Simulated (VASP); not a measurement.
# W8C7 (a cell with a defect) in VASP: single point with PBE

Aim: the single point of W8C7 (a cell with a defect) with PBE.

Everything below comes from runs of VASP 6.6.1. Logs are shortened: lines on timing, memory, paths and dates and some standing lists are left out, and cuts for length are marked.

## (1) The cell of the first run

The cell holds a defect, 15 atoms: a = 5.844 Å, b = 5.844 Å, c = 5.693 Å, α = 90.00°, β = 90.00°, γ = 120.00°.

## (2) Single point, PBE

The input, INCAR:

```
SYSTEM = W8C7
ALGO     = Normal         ! electronic algorithm
EDIFF    = 1E-6           ! SCF threshold, eV
ENCUT    = 520            ! plane-wave cutoff, eV
GGA      = PE             ! functional
GGA_COMPAT= .FALSE.      
ISIF     = 2              ! what is computed and relaxed
ISMEAR   = 1              ! smearing method
LASPH    = .TRUE.         ! aspherical terms in the spheres
LCHARG   = .TRUE.         ! write CHGCAR
LELF     = .TRUE.         ! ELF
LREAL    = .FALSE.        ! projectors in reciprocal space
LVHAR    = .TRUE.       
LWAVE    = .FALSE.        ! write WAVECAR
NBANDS   = 83             ! bands
NELM     = 120            ! most SCF steps
PREC     = Accurate       ! precision mode
SIGMA    = 0.1            ! smearing width, eV
```

The input, KPOINTS:

```
k-points
0
G
  4 4 3
  0 0 0
```

The input, POSCAR:

```
W8C7
1.0
    5.8441481200      0.0000000000      0.0000000000
   -2.9220740600      5.0611807300      0.0000000000
    0.0000000000      0.0000000000      5.6926483200
W C
8 7
Direct
   -0.0002718185     -0.0000754765     -0.0042284362
   -0.0003635588     -0.0000707345      0.4926991520
   -0.0198652365      0.4901216005      0.0018985891
    0.0079833512      0.5040871164      0.4996895715
    0.5098026165      0.0200672541      0.0019149260
    0.4954797392     -0.0083848023      0.4996964225
    0.5099889628      0.4896590602      0.0019226552
    0.4954759922      0.5040557009      0.4997088947
    0.3336074998      0.1668553338      0.2514692494
    0.3377700843      0.1688969522      0.7402737290
    0.3336789438      0.6666501712     -0.1295980286
    0.8326949606      0.1670189320      0.2513132587
    0.8306606290      0.1690945346      0.7403965190
    0.8327519029      0.6658973824      0.2513896731
    0.8307431892      0.6617574394      0.7403332795
```

Potentials or basis: VASP PAW PBE potentials, release 64 (W_sv, C).

Launch:

```
$ cat potpaw_PBE.64/W_sv/POTCAR potpaw_PBE.64/C/POTCAR > POTCAR
$ mpirun -np 1 vasp_std > vasp.out
```

OUTCAR:

```text
SYSTEM = W8C7
   EDIFF = 1E-6
   ENCUT = 520
   GGA = PE
   ISIF = 2
   ISMEAR = 1
   LASPH = .TRUE.
   LREAL = .FALSE.
   NELM = 120
   PREC = Accurate

 ion  position               nearest neighbor table
   1  1.000  1.000  0.996-   9 2.23  14 2.23  12 2.23  10 2.25  15 2.25  13 2.25   2 2.83   2 2.86
                             3 2.92   3 2.92   5 2.92   5 2.92   7 2.92   7 2.92
   2  1.000  1.000  0.493-   9 2.18  14 2.18  12 2.18  10 2.22  15 2.22  13 2.22   1 2.83   1 2.86
                             8 2.92   4 2.92   6 2.92   6 2.92   4 2.92   8 2.92
   3  0.980  0.490  0.002-  11 1.94  12 2.17  14 2.17  13 2.20  15 2.20   7 2.75   5 2.75   4 2.84
                             4 2.86   1 2.92   1 2.92   5 3.10   7 3.10
   4  0.008  0.504  0.500-  15 2.18  13 2.18  14 2.22  12 2.22  11 2.68   3 2.84   8 2.85   6 2.85
                             3 2.86   2 2.92   2 2.92   6 3.00   8 3.00
   5  0.510  0.020  0.002-  11 1.94  12 2.17   9 2.17  13 2.20  10 2.20   7 2.74   3 2.75   6 2.84
                             6 2.86   1 2.92   1 2.92   3 3.10   7 3.10
   6  0.495  0.992  0.500-  10 2.18  13 2.18   9 2.22  12 2.22  11 2.68   5 2.84   4 2.85   8 2.85
                             5 2.86   2 2.92   2 2.92   8 2.99   4 3.00
   7  0.510  0.490  0.002-  11 1.94  14 2.17   9 2.17  15 2.20  10 2.20   5 2.74   3 2.75   8 2.84
                             8 2.86   1 2.92   1 2.92   3 3.10   5 3.10
   8  0.495  0.504  0.500-  10 2.18  15 2.18   9 2.22  14 2.22  11 2.67   7 2.84   4 2.85   6 2.85
                             7 2.86   2 2.92   2 2.92   6 2.99   4 3.00
   9  0.334  0.167  0.251-   7 2.17   5 2.17   2 2.18   6 2.22   8 2.22   1 2.23
  10  0.338  0.169  0.740-   6 2.18   8 2.18   7 2.20   5 2.20   2 2.22   1 2.25
  11  0.334  0.667  0.870-   7 1.94   5 1.94   3 1.94   8 2.67   6 2.68   4 2.68
  12  0.833  0.167  0.251-   5 2.17   3 2.17   2 2.18   4 2.22   6 2.22   1 2.23
  13  0.831  0.169  0.740-   4 2.18   6 2.18   5 2.20   3 2.20   2 2.22   1 2.25
  14  0.833  0.666  0.251-   7 2.17   3 2.17   2 2.18   4 2.22   8 2.22   1 2.23
  15  0.831  0.662  0.740-   4 2.18   8 2.18   7 2.20   3 2.20   2 2.22   1 2.25

  LATTYP: Found a hexagonal cell.
 ALAT       =     5.8441481200
 C/A-ratio  =     0.9740766666

  Lattice vectors:

 A1 = (   5.8441481200,   0.0000000000,   0.0000000000)
 A2 = (  -2.9220740600,   5.0611807300,   0.0000000000)
 A3 = (   0.0000000000,   0.0000000000,   5.6926483200)

Analysis of symmetry for initial positions (statically):
=====================================================================
 Subroutine PRICEL returns:
 Original cell was already a primitive cell.

 Routine SETGRP: Setting up the symmetry group for a
 hexagonal supercell.

 Subroutine GETGRP returns: Found  1 space group operations
 (whereof  1 operations were pure point group operations)
 out of a pool of 24 trial point group operations.

The static configuration has the point symmetry C_1 .

Analysis of symmetry for dynamics (positions and initial velocities):
=====================================================================
 Subroutine PRICEL returns:
 Original cell was already a primitive cell.

 Routine SETGRP: Setting up the symmetry group for a
 hexagonal supercell.

 Subroutine GETGRP returns: Found  1 space group operations
 (whereof  1 operations were pure point group operations)
 out of a pool of 24 trial point group operations.

The dynamic configuration has the point symmetry C_1 .

 Subroutine INISYM returns: Found  1 space group operations
 (whereof  1 operations are pure point group operations),
 and found     1 'primitive' translations

----------------------------------------------------------------------------------------

                                     Primitive cell

  volume of cell :     168.3788

  direct lattice vectors                    reciprocal lattice vectors
     5.844148120  0.000000000  0.000000000     0.171111337  0.098791177  0.000000000
    -2.922074060  5.061180730  0.000000000     0.000000000  0.197582353  0.000000000
     0.000000000  0.000000000  5.692648320     0.000000000  0.000000000  0.175665164

  length of vectors
     5.844148120  5.844148115  5.692648320     0.197582353  0.197582353  0.175665164

  position of ions in fractional coordinates (direct lattice)
     0.999728181  0.999924523  0.995771564
     0.999636441  0.999929266  0.492699152
     0.980134763  0.490121600  0.001898589
     0.007983351  0.504087116  0.499689571
     0.509802616  0.020067254  0.001914926
     0.495479739  0.991615198  0.499696423
     0.509988963  0.489659060  0.001922655
     0.495475992  0.504055701  0.499708895
     0.333607500  0.166855334  0.251469249
     0.337770084  0.168896952  0.740273729
     0.333678944  0.666650171  0.870401971
     0.832694961  0.167018932  0.251313259
     0.830660629  0.169094535  0.740396519
     0.832751903  0.665897382  0.251389673
     0.830743189  0.661757439  0.740333279

  ion indices of the primitive-cell ions
   primitive index   ion index
                 1           1
                 2           2
                 3           3
                 4           4
                 5           5
                 6           6
                 7           7
                 8           8
                 9           9
                10          10
                11          11
                12          12
                13          13
                14          14
                15          15

----------------------------------------------------------------------------------------

 KPOINTS: k-points

Automatic generation of k-mesh.
 Grid dimensions read from file:
 generate k-points for:    4    4    3

 Generating k-lattice:

  Cartesian coordinates                     Fractional coordinates (reciprocal lattice)
     0.042777834  0.024697794  0.000000000     0.250000000  0.000000000  0.000000000
     0.000000000  0.049395588  0.000000000     0.000000000  0.250000000  0.000000000
     0.000000000  0.000000000  0.058555055     0.000000000  0.000000000  0.333333333

  Length of vectors
     0.049395588  0.049395588  0.058555055

  Shift w.r.t. Gamma in fractional coordinates (k-lattice)
     0.000000000  0.000000000  0.000000000

 Subroutine IBZKPT returns following result:
 ===========================================

 Found     26 irreducible k-points:

 Following reciprocal coordinates:
            Coordinates               Weight
  0.000000  0.000000  0.000000      1.000000
  0.250000  0.000000  0.000000      2.000000
  0.000000  0.250000  0.000000      2.000000
 -0.250000  0.250000  0.000000      2.000000
  0.500000  0.000000  0.000000      1.000000
  0.000000  0.500000  0.000000      1.000000
[... 16 lines left out ...]
  0.500000  0.250000  0.333333      2.000000
 -0.250000 -0.250000  0.333333      2.000000
 [... further k-points ...]
   k-points           NKPTS =     26   k-points in BZ     NKDIM =     26   number of bands    NBANDS=     83
   number of dos      NEDOS =    301   number of ions     NIONS =     15
   total plane-waves  NPLWV =  96768
   dimension x,y,z NGX =    48 NGY =   48 NGZ =   42
   dimension x,y,z NGXF=    96 NGYF=   96 NGZF=   84
   ions per type =               8   7
   NGX,Y,Z   is equivalent  to a cutoff of  13.65, 13.65, 12.27 a.u.
   NGXF,Y,Z  is equivalent  to a cutoff of  27.31, 27.31, 24.53 a.u.
 SYSTEM =  W8C7
   PREC   = accura    normal or accurate (medium, high low for compatibility)
   ISTART =      0    job   : 0-new  1-cont  2-samecut
   ICHARG =      2    charge: 1-file 2-atom 10-const
   ISPIN  =      1    spin polarized calculation?
   LNONCOLLINEAR =      F non collinear calculations
   LSORBIT =      F    spin-orbit coupling
   LASPH  =      T    aspherical Exc in radial PAW
   ENCUT  =  520.0 eV  38.22 Ry    6.18 a.u.  10.87 10.87 10.58*2*pi/ulx,y,z
   NELM   =    120;   NELMIN=  2; NELMDL= -5     # of ELM steps
   EDIFF  = 0.1E-05   stopping-criterion for ELM
   LREAL  =      F    real-space projection
   EDIFFG = 0.1E-04   stopping-criterion for IOM
   NSW    =      0    number of steps for IOM
   IBRION =     -1    ionic relax: 0-MD 1-quasi-New 2-CG
   NFREE  =      0    steps in history (QN), initial steepest desc. (CG)
   ISIF   =      2    stress and relaxation
   ISYM   =      2    0-nonsym 1-usesym 2-fastsym
   POTIM  = 0.5000    time-step for ionic-motion
   TEBEG  =    0.0;   TEEND  =   0.0 temperature during run
   PSTRESS=    0.0 pullay stress
   NELECT =     140.0000    total number of electrons
   NUPDOWN=      -1.0000    fix difference up-down
   EMIN   =  10.00;   EMAX   =-10.00  energy-range for DOS
   EFERMI =   0.00;   METHOD = LEGACY
   ISMEAR =     1;   SIGMA  =   0.10  broadening in eV -4-tet -1-fermi 0-gaus
   EFERMI_NEDOS =   21; number of points for ismear=-14 and -15
   IALGO  =     38    algorithm
   IMIX   =      4    mixing-type and parameters
     AMIX     =   0.40;   BMIX     =  1.00
     AMIX_MAG =   1.60;   BMIX_MAG =  1.00
  volume/ion in A,a.u.               =      11.23        75.75
  Fermi-wavevector in a.u.,A,eV,Ry     =   1.539413  2.909068 32.242966  2.369791
  Thomas-Fermi vector in A             =   2.645644
   LORBIT       =      0    0 simple, 1 ext, 2 COOP (PROOUT), +10 PAW based schemes
   GGA     = PE    functional components
   LHFCALC =     F    Hartree Fock is set to
   AEXX    =    0.0000 exact exchange contribution
   IVDW    =     0    specifies the selected vdW correction
   LEPSILON=     F    determine dielectric tensor
   LRPA    =     F    only Hartree local field effects (RPA)
 non-spin polarized calculation
 Methfessel and Paxton  Order N= 1 SIGMA  =   0.10
  energy-cutoff  :      520.00
  volume of cell :      168.38
 maximum number of plane-waves:      4555
 NGX is ok and might be reduce to    48

 number of electron     140.0000008 magnetization

 Free energy of the ion-electron system (eV)
  ---------------------------------------------------
  ext. energy  EPLUGINS =         0.00000000
  ---------------------------------------------------
  free energy    TOTEN  =      -165.00898613 eV

  energy without entropy =     -165.01021042  energy(sigma->0) =     -165.00939423

 E-fermi :  10.7797     XC(G=0): -13.4763

 val. band max:       10.7643341829   @ k =   0.5000  -0.2500   0.3333
 cond. band min:      10.8263233050   @ k =   0.0000   0.0000   0.0000
 fundamental gap:      0.0619891221
 Fermi energy:        10.7797482000

 k-point     1 :       0.0000    0.0000    0.0000
  band No.  band energies     occupation
      1     -63.5118      2.00000
      2     -63.4818      2.00000
      3     -63.4504      2.00000
      4     -63.4491      2.00000
      5     -63.4475      2.00000
      6     -63.3002      2.00000
[... 2029 lines left out ...]
     81      14.0820      0.00000
     82      14.3217      0.00000

 [... further k-points ...]

 [bands above 82 left out]

------------------------ aborting loop because EDIFF is reached ----------------------------------------

  FORCE on cell =-STRESS in cart. coord.  units (eV):
  Direction    XX          YY          ZZ          XY          YZ          ZX
  --------------------------------------------------------------------------------------
  -------------------------------------------------------------------------------------
  Total        8.0577099      8.0651921      7.1835082     -0.0435936     -0.0040342     -0.0257261
  in kB       76.6716471     76.7428428     68.3533427     -0.4148064     -0.0383864     -0.2447921
  external PRESSURE =      73.9226109 kB  Pullay stress =       0.0000000 kB

 VOLUME and BASIS-vectors are now :
 -----------------------------------------------------------------------------
  energy-cutoff  :      520.00
  volume of cell :      168.38
      direct lattice vectors                 reciprocal lattice vectors
     5.844148120  0.000000000  0.000000000     0.171111337  0.098791177  0.000000000
    -2.922074060  5.061180730  0.000000000     0.000000000  0.197582353  0.000000000
     0.000000000  0.000000000  5.692648320     0.000000000  0.000000000  0.175665164

 POSITION                                       TOTAL-FORCE (eV/Angst)
 -----------------------------------------------------------------------------------
      2.92071      5.06080      5.66858        -0.001331     -0.000938      0.328168
      2.92016      5.06082      2.80476        -0.001262     -0.002907      0.175141
      4.29588      2.48059      0.01081         0.403449      0.228502      0.650869
     -1.42632      2.55128      2.84456        -0.077395     -0.047858      0.525867
      2.92072      0.10156      0.01090         0.012193     -0.489833      0.651354
     -0.00192      5.01874      2.84460         0.009180      0.095849      0.526749
      1.54963      2.47825      0.01094        -0.432957      0.259403      0.652556
      1.42275      2.55112      2.84467         0.091050     -0.044962      0.527340
      1.46209      0.84449      1.43153        -0.073687     -0.043245      0.249838
      1.48045      0.85482      4.21412         0.089072      0.051502      0.431253
      0.00207      3.37404      4.95489        -0.025955     -0.001252     -6.077633
      4.37835      0.84531      1.43064         0.083292     -0.047908      0.256608
      4.36040      0.85582      4.21482        -0.078121      0.046864      0.422214
      2.92092      3.37023      1.43107         0.000934      0.091963      0.252567
      2.92128      3.34927      4.21446         0.001537     -0.095181      0.427110
 -----------------------------------------------------------------------------------
    total drift:                                0.000067      0.000037     -0.000586

  FREE ENERGIE OF THE ION-ELECTRON SYSTEM (eV)
  ---------------------------------------------------
  free  energy   TOTEN  =      -165.0089861312 eV

  energy  without entropy=     -165.0102104197  energy(sigma->0) =     -165.00939423
```

Wall time 15 min (1 thread of Oxide Virtual Turin-like, shared host); peak memory 0.42 GiB.

Results:

```yaml
Free_energy: -165.0090 eV
Pressure: 7.4 GPa
Largest_force: 6.078 eV/Å
Band_gap_on_the_k_mesh: zero (bands 70 and 71 overlap by 0.60 eV)
```

Forces on the atoms (eV/Å):
```
W   -0.001 -0.001  0.328
W   -0.001 -0.003  0.175
W    0.403  0.229  0.651
W   -0.077 -0.048  0.526
W    0.012 -0.490  0.651
W    0.009  0.096  0.527
W   -0.433  0.259  0.653
W    0.091 -0.045  0.527
C   -0.074 -0.043  0.250
C    0.089  0.052  0.431
C   -0.026 -0.001 -6.078
C    0.083 -0.048  0.257
C   -0.078  0.047  0.422
C    0.001  0.092  0.253
C    0.002 -0.095  0.427
```

Stress tensor (GPa, compression positive):
```
 7.67 -0.04 -0.02
-0.04  7.67  0.00
-0.02  0.00  6.84
```

Caveat: the k points lie up to 0.37 Å⁻¹ apart, too coarse for converged energies and pressures of a metal; spin-orbit coupling is left out, which moves the levels of the heavy elements.

The gap in the log of VASP goes by the Fermi energy; the results here count the filled bands.